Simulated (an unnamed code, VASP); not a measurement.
# AlP: VASP beside the unnamed code

```xyz
2
Lattice="0.0000 2.7169 2.7169 2.7169 0.0000 2.7169 2.7169 2.7169 0.0000" Properties=species:S:1:pos:R:3 pbc="T T T"
Al   -0.0100   -0.0100   -0.0100
P     4.0754    4.0754    4.0754
```

Change from the starting cell: atom 1 moved by [-0.01, -0.01, -0.01] A.

Alike in both runs: task single point; functional LDA; k mesh 8 × 8 × 8; no spin polarisation.

```csv
,VASP,unnamed code
version,VASP 6.6.1,unnamed code
potentials or method,"VASP PAW LDA potentials, release 64 (Al, P), cutoff 500 eV","all-electron LAPW, scalar-relativistic"
occupations,"gaussian, width 0.01 eV",fixed
```

VASP gave:

```
gap on the k mesh at the Fermi level (eV)                     : 1.39
pressure (GPa)                                                : 0.1
traceless stress, the component that is largest in VASP (GPa) : 0.36
rms of the force components (eV/Å)                            : 0.106
```

Problem. Estimate the unnamed code's values.

Solution. gap on the k mesh at the Fermi level (eV): 1.39; pressure (GPa): 0.0; traceless stress, the component that is largest in VASP (GPa): 0.35; rms of the force components (eV/Å): 0.106.

LDA's correlation is that of Perdew and Zunger in VASP and of Perdew and Wang (1992) in the unnamed code. Atom by atom the forces differ by 0.000 eV/Å (rms over components). The unnamed code ran all-electron here, and VASP with PAW potentials.

Time and hardware:

- unnamed code: 15 s of wall time on 1 thread of an Arm Neoverse V2, started by `dft run input.yaml --threads 1 --pin off --max-ram 3072MiB --backend cpu --events-out ev --progress --plain --runs-dir out`.

Each run was timed once on a shared host, so it is rough. A run may also have computed things that aren't shown. The unnamed code was a development build.
